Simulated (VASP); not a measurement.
# TmLuN2 (P4/mmm) in VASP: single point with r2SCAN

Aim: the single point of TmLuN2 with r2SCAN.

All numbers are computed with VASP 6.6.1; they aren't measurements. Logs are shortened: lines on timing, memory, paths and dates and some standing lists are left out, and cuts for length are marked.

**1. The cell of the first run**

It takes space group P4/mmm (No. 123, tetragonal). Conventional cell: a = 3.387 Å, b = 3.387 Å, c = 4.790 Å, α = 90.00°, β = 90.00°, γ = 90.00°. Tm (site symmetry 4/mmm) has 6 N at 2.40 Å within 3.2 Å. Within 3.2 Å of Lu (site symmetry 4/mmm) lie 6 N at 2.40 Å. N (site symmetry 4/mmm) has 2 Lu at 2.40 Å and 4 Tm at 2.40 Å within 3.2 Å. Within 3.2 Å of N (site symmetry 4/mmm) lie 2 Tm at 2.40 Å and 4 Lu at 2.40 Å.

**2. Single point, r2SCAN**

Contents of POSCAR:

```
TmLuN2
1.0
    3.3870414819      0.0000000000      0.0000000000
    0.0000000000      3.3870414819      0.0000000000
    0.0000000000      0.0000000000      4.7900000000
Tm Lu N
1 1 2
Direct
    0.0000000000      0.0000000000      0.0000000000
    0.5000000000      0.5000000000      0.5000000000
    0.5000000000      0.5000000000      0.0000000000
    0.0000000000      0.0000000000      0.5000000000
```

Contents of INCAR.step1:

```
SYSTEM = TmLuN2
ALGO = Normal ; EDIFF = 1E-5
ENCUT = 800 ; GGA = PE
GGA_COMPAT = .False. ; ISMEAR = -1
LASPH = .True. ; LCHARG = .False.
LMAXMIX = 6 ; LREAL = .False.
LWAVE = .True. ; NBANDS = 37
NELM = 200 ; PREC = Accurate
SIGMA = 0.1
```

Contents of INCAR.step2:

```
SYSTEM = TmLuN2
ALGO = Normal ; EDIFF = 1E-6
ENCUT = 800 ; GGA_COMPAT = .False.
ISIF = 2 ; ISMEAR = -1
ISTART = 1 ; LASPH = .True.
LCHARG = .True. ; LELF = .True.
LMAXMIX = 6 ; LMIXTAU = .True.
LREAL = .False. ; LVHAR = .True.
LWAVE = .False. ; METAGGA = R2SCAN
NBANDS = 37 ; NELM = 200
PREC = Accurate ; SIGMA = 0.1
```

Contents of KPOINTS:

```
k-points
0
Gamma
  4 4 3
  0 0 0
```

Potentials or basis: VASP PAW PBE potentials, release 64 (Tm, Lu, N).

Run with:

```bash
$ cat potpaw_PBE.64/Tm/POTCAR potpaw_PBE.64/Lu/POTCAR potpaw_PBE.64/N/POTCAR > POTCAR
$ cp INCAR.step1 INCAR
$ mpirun -np 1 vasp_std > vasp.out
$ cp INCAR.step2 INCAR
$ mpirun -np 1 vasp_std > vasp.out
```

OUTCAR:

```text
SYSTEM = TmLuN2
   EDIFF = 1E-6
   ENCUT = 800
   ISIF = 2
   ISMEAR = -1
   ISTART = 1
   LASPH = .True.
   LREAL = .False.
   METAGGA = R2SCAN
   NELM = 200
   PREC = Accurate

 ion  position               nearest neighbor table
   1  0.000  0.000  0.000-   4 2.40   4 2.40   3 2.40   3 2.40   3 2.40   3 2.40   2 3.39   2 3.39
                             2 3.39   2 3.39   2 3.39   2 3.39   2 3.39   2 3.39
   2  0.500  0.500  0.500-   3 2.40   3 2.40   4 2.40   4 2.40   4 2.40   4 2.40   1 3.39   1 3.39
                             1 3.39   1 3.39   1 3.39   1 3.39   1 3.39   1 3.39
   3  0.500  0.500  0.000-   2 2.40   2 2.40   1 2.40   1 2.40   1 2.40   1 2.40
   4  0.000  0.000  0.500-   1 2.40   1 2.40   2 2.40   2 2.40   2 2.40   2 2.40

  LATTYP: Found a simple tetragonal cell.
 ALAT       =     3.3870414819
 C/A-ratio  =     1.4142135624

  Lattice vectors:

 A1 = (   3.3870414819,   0.0000000000,   0.0000000000)
 A2 = (   0.0000000000,   3.3870414819,   0.0000000000)
 A3 = (   0.0000000000,   0.0000000000,   4.7900000000)

Analysis of symmetry for initial positions (statically):
=====================================================================
 Subroutine PRICEL returns:
 Original cell was already a primitive cell.

 Routine SETGRP: Setting up the symmetry group for a
 simple tetragonal supercell.

 Subroutine GETGRP returns: Found 16 space group operations
 (whereof 16 operations were pure point group operations)
 out of a pool of 16 trial point group operations.

The static configuration has the point symmetry D_4h.

Analysis of symmetry for dynamics (positions and initial velocities):
=====================================================================
 Subroutine PRICEL returns:
 Original cell was already a primitive cell.

 Routine SETGRP: Setting up the symmetry group for a
 simple tetragonal supercell.

 Subroutine GETGRP returns: Found 16 space group operations
 (whereof 16 operations were pure point group operations)
 out of a pool of 16 trial point group operations.

The dynamic configuration has the point symmetry D_4h.

 Subroutine INISYM returns: Found 16 space group operations
 (whereof 16 operations are pure point group operations),
 and found     1 'primitive' translations

----------------------------------------------------------------------------------------

                                     Primitive cell

  volume of cell :      54.9511

  direct lattice vectors                    reciprocal lattice vectors
     3.387041482  0.000000000  0.000000000     0.295242915  0.000000000  0.000000000
     0.000000000  3.387041482  0.000000000     0.000000000  0.295242915  0.000000000
     0.000000000  0.000000000  4.790000000     0.000000000  0.000000000  0.208768267

  length of vectors
     3.387041482  3.387041482  4.790000000     0.295242915  0.295242915  0.208768267

  position of ions in fractional coordinates (direct lattice)
     0.000000000  0.000000000  0.000000000
     0.500000000  0.500000000  0.500000000
     0.500000000  0.500000000  0.000000000
     0.000000000  0.000000000  0.500000000

  ion indices of the primitive-cell ions
   primitive index   ion index
                 1           1
                 2           2
                 3           3
                 4           4

----------------------------------------------------------------------------------------

 KPOINTS: k-points

Automatic generation of k-mesh.
 Grid dimensions read from file:
 generate k-points for:    4    4    3

 Generating k-lattice:

  Cartesian coordinates                     Fractional coordinates (reciprocal lattice)
     0.073810729  0.000000000  0.000000000     0.250000000  0.000000000  0.000000000
     0.000000000  0.073810729  0.000000000     0.000000000  0.250000000  0.000000000
     0.000000000  0.000000000  0.069589422     0.000000000  0.000000000  0.333333333

  Length of vectors
     0.073810729  0.073810729  0.069589422

  Shift w.r.t. Gamma in fractional coordinates (k-lattice)
     0.000000000  0.000000000  0.000000000

 Subroutine IBZKPT returns following result:
 ===========================================

 Found     12 irreducible k-points:

 Following reciprocal coordinates:
            Coordinates               Weight
  0.000000  0.000000  0.000000      1.000000
  0.250000  0.000000  0.000000      4.000000
  0.500000  0.000000  0.000000      2.000000
  0.250000  0.250000  0.000000      4.000000
  0.500000  0.250000  0.000000      4.000000
  0.500000  0.500000  0.000000      1.000000
  0.000000  0.000000  0.333333      2.000000
  0.250000  0.000000  0.333333      8.000000
  0.500000  0.000000  0.333333      4.000000
  0.250000  0.250000  0.333333      8.000000
  0.500000  0.250000  0.333333      8.000000
  0.500000  0.500000  0.333333      2.000000
   k-points           NKPTS =     12   k-points in BZ     NKDIM =     12   number of bands    NBANDS=     37
   number of dos      NEDOS =    301   number of ions     NIONS =      4
   total plane-waves  NPLWV =  49152
   dimension x,y,z NGX =    32 NGY =   32 NGZ =   48
   dimension x,y,z NGXF=    64 NGYF=   64 NGZF=   96
   ions per type =               1   1   2
   NGX,Y,Z   is equivalent  to a cutoff of  15.71, 15.71, 16.66 a.u.
   NGXF,Y,Z  is equivalent  to a cutoff of  31.41, 31.41, 33.32 a.u.
 SYSTEM =  TmLuN2
   PREC   = accura    normal or accurate (medium, high low for compatibility)
   ISTART =      1    job   : 0-new  1-cont  2-samecut
   ICHARG =      0    charge: 1-file 2-atom 10-const
   ISPIN  =      1    spin polarized calculation?
   LNONCOLLINEAR =      F non collinear calculations
   LSORBIT =      F    spin-orbit coupling
   LASPH  =      T    aspherical Exc in radial PAW
   ENCUT  =  800.0 eV  58.80 Ry    7.67 a.u.   7.81  7.81 11.05*2*pi/ulx,y,z
   NELM   =    200;   NELMIN=  2; NELMDL=  0     # of ELM steps
   EDIFF  = 0.1E-05   stopping-criterion for ELM
   LREAL  =      F    real-space projection
   EDIFFG = 0.1E-04   stopping-criterion for IOM
   NSW    =      0    number of steps for IOM
   IBRION =     -1    ionic relax: 0-MD 1-quasi-New 2-CG
   NFREE  =      0    steps in history (QN), initial steepest desc. (CG)
   ISIF   =      2    stress and relaxation
   ISYM   =      2    0-nonsym 1-usesym 2-fastsym
   POTIM  = 0.5000    time-step for ionic-motion
   TEBEG  =    0.0;   TEEND  =   0.0 temperature during run
   PSTRESS=    0.0 pullay stress
   NELECT =      58.0000    total number of electrons
   NUPDOWN=      -1.0000    fix difference up-down
   EMIN   =  10.00;   EMAX   =-10.00  energy-range for DOS
   EFERMI =   0.00;   METHOD = LEGACY
   ISMEAR =    -1;   SIGMA  =   0.10  broadening in eV -4-tet -1-fermi 0-gaus
   EFERMI_NEDOS =   21; number of points for ismear=-14 and -15
   IALGO  =     38    algorithm
   IMIX   =      4    mixing-type and parameters
     AMIX     =   0.40;   BMIX     =  1.00
     AMIX_MAG =   1.60;   BMIX_MAG =  1.00
  volume/ion in A,a.u.               =      13.74        92.71
  Fermi-wavevector in a.u.,A,eV,Ry     =   1.666833  3.149857 37.801486  2.778331
  Thomas-Fermi vector in A             =   2.752960
   LORBIT       =      0    0 simple, 1 ext, 2 COOP (PROOUT), +10 PAW based schemes
   METAGGA = R2SCAN    functional components
   LHFCALC =     F    Hartree Fock is set to
   AEXX    =    0.0000 exact exchange contribution
   IVDW    =     0    specifies the selected vdW correction
   LEPSILON=     F    determine dielectric tensor
   LRPA    =     F    only Hartree local field effects (RPA)
 non-spin polarized calculation
  energy-cutoff  :      800.00
  volume of cell :       54.95
 maximum number of plane-waves:      2856
 NGX is ok and might be reduce to    32

 number of electron      58.0000004 magnetization

 Free energy of the ion-electron system (eV)
  ---------------------------------------------------
  ext. energy  EPLUGINS =         0.00000000
  ---------------------------------------------------
  free energy    TOTEN  =       -98.14356639 eV

  energy without entropy =      -97.82109739  energy(sigma->0) =      -97.98233189

 E-fermi :   3.2423     XC(G=0): -13.1453

 val. band max:        3.2126421258   @ k =   0.5000   0.2500   0.0000
 cond. band min:       3.2486774805   @ k =   0.5000   0.5000   0.0000
 fundamental gap:      0.0360353547
 Fermi energy:         3.2422605579

 k-point     1 :       0.0000    0.0000    0.0000
  band No.  band energies     occupation
      1     -53.1002      2.00000
      2     -47.4063      2.00000
      3     -23.2664      2.00000
      4     -23.0414      2.00000
      5     -23.0414      2.00000
      6     -20.0641      2.00000
[... 29 lines left out ...]
     36       9.3345      0.00000
     37       9.3604      0.00000

 k-point     2 :       0.2500    0.0000    0.0000
  band No.  band energies     occupation
      1     -53.0928      2.00000
      2     -47.3943      2.00000
      3     -23.2617      2.00000
      4     -23.2315      2.00000
      5     -23.0113      2.00000
      6     -20.1524      2.00000
[... 29 lines left out ...]
     36      10.6740      0.00000
     37      10.9585      0.00000

 k-point     3 :       0.5000    0.0000    0.0000
  band No.  band energies     occupation
      1     -53.0853      2.00000
      2     -47.3822      2.00000
      3     -23.4708      2.00000
      4     -23.1962      2.00000
      5     -22.9809      2.00000
      6     -20.4727      2.00000
[... 29 lines left out ...]
     36      10.1502      0.00000
     37      10.7387      0.00000

 k-point     4 :       0.2500    0.2500    0.0000
  band No.  band energies     occupation
      1     -53.0855      2.00000
      2     -47.3824      2.00000
      3     -23.2347      2.00000
      4     -23.2049      2.00000
      5     -23.2011      2.00000
      6     -20.1178      2.00000
[... 29 lines left out ...]
     36      10.3651      0.00000
     37      10.4029      0.00000

 k-point     5 :       0.5000    0.2500    0.0000
  band No.  band energies     occupation
      1     -53.0782      2.00000
      2     -47.3705      2.00000
      3     -23.4148      2.00000
      4     -23.1780      2.00000
      5     -23.1740      2.00000
      6     -20.3479      2.00000
[... 29 lines left out ...]
     36      11.9836      0.00000
     37      12.0296      0.00000

 k-point     6 :       0.5000    0.5000    0.0000
  band No.  band energies     occupation
      1     -53.0711      2.00000
      2     -47.3587      2.00000
      3     -23.3585      2.00000
      4     -23.3585      2.00000
      5     -23.1599      2.00000
      6     -20.2192      2.00000
[... 29 lines left out ...]
     36      12.0339      0.00000
     37      12.2028      0.00000

 k-point     7 :       0.0000    0.0000    0.3333
  band No.  band energies     occupation
      1     -53.1000      2.00000
      2     -47.4064      2.00000
      3     -23.2725      2.00000
      4     -23.0374      2.00000
      5     -23.0374      2.00000
      6     -20.1777      2.00000
[... 29 lines left out ...]
     36       9.6884      0.00000
     37      10.2968      0.00000

 k-point     8 :       0.2500    0.0000    0.3333
  band No.  band energies     occupation
      1     -53.0926      2.00000
      2     -47.3942      2.00000
      3     -23.2808      2.00000
      4     -23.2576      2.00000
      5     -23.0088      2.00000
      6     -20.1416      2.00000
[... 29 lines left out ...]
     36      10.7777      0.00000
     37      11.5757      0.00000

 k-point     9 :       0.5000    0.0000    0.3333
  band No.  band energies     occupation
      1     -53.0852      2.00000
      2     -47.3819      2.00000
      3     -23.4960      2.00000
      4     -23.2579      2.00000
      5     -22.9800      2.00000
      6     -20.4063      2.00000
[... 29 lines left out ...]
     36      10.9795      0.00000
     37      11.9059      0.00000

 k-point    10 :       0.2500    0.2500    0.3333
  band No.  band energies     occupation
      1     -53.0854      2.00000
      2     -47.3822      2.00000
      3     -23.2508      2.00000
      4     -23.2413      2.00000
      5     -23.1946      2.00000
      6     -20.0984      2.00000
[... 29 lines left out ...]
     36      10.9504      0.00000
     37      11.0225      0.00000

 k-point    11 :       0.5000    0.2500    0.3333
  band No.  band energies     occupation
      1     -53.0781      2.00000
      2     -47.3702      2.00000
      3     -23.4237      2.00000
      4     -23.2242      2.00000
      5     -23.1677      2.00000
      6     -20.3222      2.00000
[... 29 lines left out ...]
     36      11.9492      0.00000
     37      12.4323      0.00000

 k-point    12 :       0.5000    0.5000    0.3333
  band No.  band energies     occupation
      1     -53.0710      2.00000
      2     -47.3585      2.00000
      3     -23.3491      2.00000
      4     -23.3491      2.00000
      5     -23.1896      2.00000
      6     -20.2341      2.00000
[... 29 lines left out ...]
     36      12.0652      0.00000
     37      12.2151      0.00000

------------------------ aborting loop because EDIFF is reached ----------------------------------------

  FORCE on cell =-STRESS in cart. coord.  units (eV):
  Direction    XX          YY          ZZ          XY          YZ          ZX
  --------------------------------------------------------------------------------------
  -------------------------------------------------------------------------------------
  Total       -0.6074317     -0.6074317     -0.8220473      0.0000000     -0.0000000      0.0000000
  in kB      -17.7105263    -17.7105263    -23.9679486      0.0000000     -0.0000000      0.0000000
  external PRESSURE =     -19.7963338 kB  Pullay stress =       0.0000000 kB

 VOLUME and BASIS-vectors are now :
 -----------------------------------------------------------------------------
  energy-cutoff  :      800.00
  volume of cell :       54.95
      direct lattice vectors                 reciprocal lattice vectors
     3.387041482  0.000000000  0.000000000     0.295242915  0.000000000  0.000000000
     0.000000000  3.387041482  0.000000000     0.000000000  0.295242915  0.000000000
     0.000000000  0.000000000  4.790000000     0.000000000  0.000000000  0.208768267

 POSITION                                       TOTAL-FORCE (eV/Angst)
 -----------------------------------------------------------------------------------
      0.00000      0.00000      0.00000         0.000000      0.000000      0.000000
      1.69352      1.69352      2.39500         0.000000      0.000000      0.000000
      1.69352      1.69352      0.00000         0.000000      0.000000      0.000000
      0.00000      0.00000      2.39500         0.000000      0.000000      0.000000
 -----------------------------------------------------------------------------------
    total drift:                                0.000000      0.000000     -0.000000

  FREE ENERGIE OF THE ION-ELECTRON SYSTEM (eV)
  ---------------------------------------------------
  free  energy   TOTEN  =       -98.1435663886 eV

  energy  without entropy=      -97.8210973937  energy(sigma->0) =      -97.98233189
```

Wall time 7.4 min (1 thread of Intel Xeon 8481C, shared host); peak memory 0.27 GiB.

Results:

| Property | Result |
| --- | --- |
| Free energy | -98.1436 eV |
| Pressure | -2.0 GPa |
| Band gap on the k mesh | zero (bands 29 and 30 overlap by 0.80 eV) |

Levels at points of the mesh, in eV from the Fermi level:
```tsv
k point	band 26	band 27	band 28	band 29	band 30	band 31	band 32	band 33	band 34	band 35
(0.00, 0.00, 0.00)	-0.17	-0.17	0.55	0.68	0.77	0.77	3.87	3.87	3.93	4.19
(0.50, 0.00, 0.00)	-0.52	-0.29	-0.29	-0.28	-0.05	5.15	5.45	5.99	6.43	6.76
(0.50, 0.50, 0.00)	-0.09	0.01	0.12	0.12	0.33	0.56	0.56	7.77	8.06	8.47
```

Caveat: the k points lie up to 0.46 Å⁻¹ apart, too coarse for converged energies and pressures of a metal; the PAW data sets were made with another functional, which shifts forces and pressure a little; spin-orbit coupling is left out, which moves the levels of the heavy elements; the run has no spin polarisation; semilocal functionals describe open f shells poorly, which spoils levels, moments and volumes.

The gap in the log of VASP goes by the Fermi energy; the results here count the filled bands.